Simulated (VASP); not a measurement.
A run of VASP 6.6.1:

The input POSCAR:

```
SbSI
1.0
    4.0638046160      0.0000000000      0.0000000000
   -2.0319023080      3.5193580334      0.0000000000
    0.0000000000      0.0000000000     30.1188631720
Sb S I
1 1 1
Direct
    0.0000000000      0.0000000000      0.3080414466
    0.3333333333      0.6666666667      0.3513014998
    0.6666666667      0.3333333333      0.2371052311
```

Contents of INCAR.step1:

```
SYSTEM = SbSI
ALGO     = Normal         ! electronic algorithm
DIPOL    = 0.5 0.5 0.299
EDIFF    = 1E-5           ! SCF threshold, eV
ENCUT    = 400            ! plane-wave cutoff, eV
GGA      = PE             ! functional
GGA_COMPAT= .FALSE.      
IDIPOL   = 3            
ISIF     = 2              ! what is computed and relaxed
ISMEAR   = 0              ! smearing method
LASPH    = .TRUE.         ! aspherical terms in the spheres
LCHARG   = .FALSE.        ! write CHGCAR
LDIPOL   = .TRUE.       
LREAL    = .FALSE.        ! projectors in reciprocal space
LWAVE    = .TRUE.         ! write WAVECAR
NBANDS   = 16             ! bands
NELM     = 120            ! most SCF steps
NELMDL   = -8           
PREC     = Accurate       ! precision mode
SIGMA    = 0.01           ! smearing width, eV
```

File INCAR.step2:

```
SYSTEM = SbSI
ALGO     = Normal         ! electronic algorithm
DIPOL    = 0.5 0.5 0.299
EDIFF    = 1E-6           ! SCF threshold, eV
ENCUT    = 400            ! plane-wave cutoff, eV
GGA      = PE             ! functional
GGA_COMPAT= .FALSE.      
HFSCREEN = 0.2079         ! screening, 1/A
IDIPOL   = 3            
ISIF     = 2              ! what is computed and relaxed
ISMEAR   = 0              ! smearing method
ISTART   = 1            
LASPH    = .TRUE.         ! aspherical terms in the spheres
LCHARG   = .FALSE.        ! write CHGCAR
LDIPOL   = .TRUE.       
LHFCALC  = .TRUE.         ! exact exchange
LREAL    = .FALSE.        ! projectors in reciprocal space
LWAVE    = .FALSE.        ! write WAVECAR
NBANDS   = 16             ! bands
NELM     = 120            ! most SCF steps
PREC     = Accurate       ! precision mode
PRECFOCK = Normal       
SIGMA    = 0.01           ! smearing width, eV
```

KPOINTS

```
k-points
0
G
  6 6 1
  0 0 0
```

Potentials or basis: VASP PAW PBE potentials, release 64 (Sb, S, I).

Run with:

```sh
$ cat potpaw_PBE.64/Sb/POTCAR potpaw_PBE.64/S/POTCAR potpaw_PBE.64/I/POTCAR > POTCAR
$ cp INCAR.step1 INCAR
$ mpirun -np 1 vasp_std > vasp.out
$ cp INCAR.step2 INCAR
$ mpirun -np 1 vasp_std > vasp.out
```

Hardware: 1 thread of AMD EPYC 7R43 64-Core Processor (Zen 3), with other jobs on the host.

Estimate the wall time of this run.

It took 44 min on 1 thread of AMD EPYC 7R43 64-Core Processor (Zen 3) (shared host), peak memory 0.51 GiB. Counts: k points 7.
